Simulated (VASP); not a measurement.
Wanted: the native input for a VASP 6.6.1 run.

```
Task                   : relaxation of cell and atoms
Functional             : PBE
Potentials or basis    : VASP PAW PBE potentials, release 64 (Sn_d, O)
Cutoff                 : 600 eV
k mesh                 : 6 × 6 × 4
Occupations            : gaussian, width 0.1 eV
Spin                   : no spin polarisation
Dipole correction      : no
Further INCAR settings : ALGO = Normal; EDIFF = 1e-06; IBRION = 2; EDIFFG = -0.04; NSW = 90; ISIF = 3
```

The structure of Sn3O2 lies in POSCAR:

```
Sn3O2
1.0
    4.0604892877      0.0000000000      0.0000000000
   -2.0302446438      3.5164868749      0.0000000000
    0.0000000000      0.0000000000      6.3174617598
Sn O
3 2
Direct
    0.0000000000      0.0000000000      0.0000000000
    0.3333333333      0.6666666667      0.6450000000
    0.6666666667      0.3333333333      0.3550000000
    0.3333333333      0.6666666667      0.2450000000
    0.6666666667      0.3333333333      0.7550000000
```

One way to write it, as run:

INCAR

```
SYSTEM = Sn3O2
PREC     = Accurate       ! precision mode
ENCUT    = 600            ! plane-wave cutoff, eV
EDIFF    = 1E-6           ! SCF threshold, eV
ISMEAR   = 0              ! smearing method
SIGMA    = 0.1            ! smearing width, eV
LREAL    = .False.        ! projectors in reciprocal space
LASPH    = .True.         ! aspherical terms in the spheres
NELM     = 100            ! most SCF steps
ALGO     = Normal         ! electronic algorithm
ISIF     = 3              ! what is computed and relaxed
LWAVE    = .False.        ! write WAVECAR
LCHARG   = .False.        ! write CHGCAR
GGA      = PE             ! functional
IBRION   = 2              ! ionic algorithm
NSW      = 90             ! ionic steps
EDIFFG   = -0.04          ! ionic threshold
```

KPOINTS

```
Automatic mesh
0
Gamma
  6 6 4
  0 0 0
```

Potentials or basis: VASP PAW PBE potentials, release 64 (Sn_d, O).

Command:

```bash
$ cat potpaw_PBE.64/Sn_d/POTCAR potpaw_PBE.64/O/POTCAR > POTCAR
$ mpirun -np 1 vasp_std > vasp.out
```

It gave:

```yaml
Relaxed_volume: 18.24 Å³/atom
Relaxed_cell: a = 3.421 Å, b = 3.421 Å, c = 8.998 Å, α = 90.00°, β = 90.00°, γ = 120.00°
Space_group_after_relaxing_to_0.1_Å: P-3m1 (No. 164)
Energy_gained_by_relaxing: 418.0 meV/atom
Ionic_steps: 18
Pressure_after_relaxing: 0.1 GPa
Largest_force_after_relaxing: 0.032 eV/Å
Band_gap_on_the_k_mesh: zero (bands 27 and 28 overlap by 1.50 eV)
```

Caveat: a cell axis changed by over 15 % at a fixed basis, so the end point is rough; spin-orbit coupling is left out, which moves the levels of the heavy elements.

Run time: 7.7 min on 1 thread of Intel(R) Xeon(R) 6975P-C (Granite Rapids), on a shared host, peak memory 0.26 GiB.
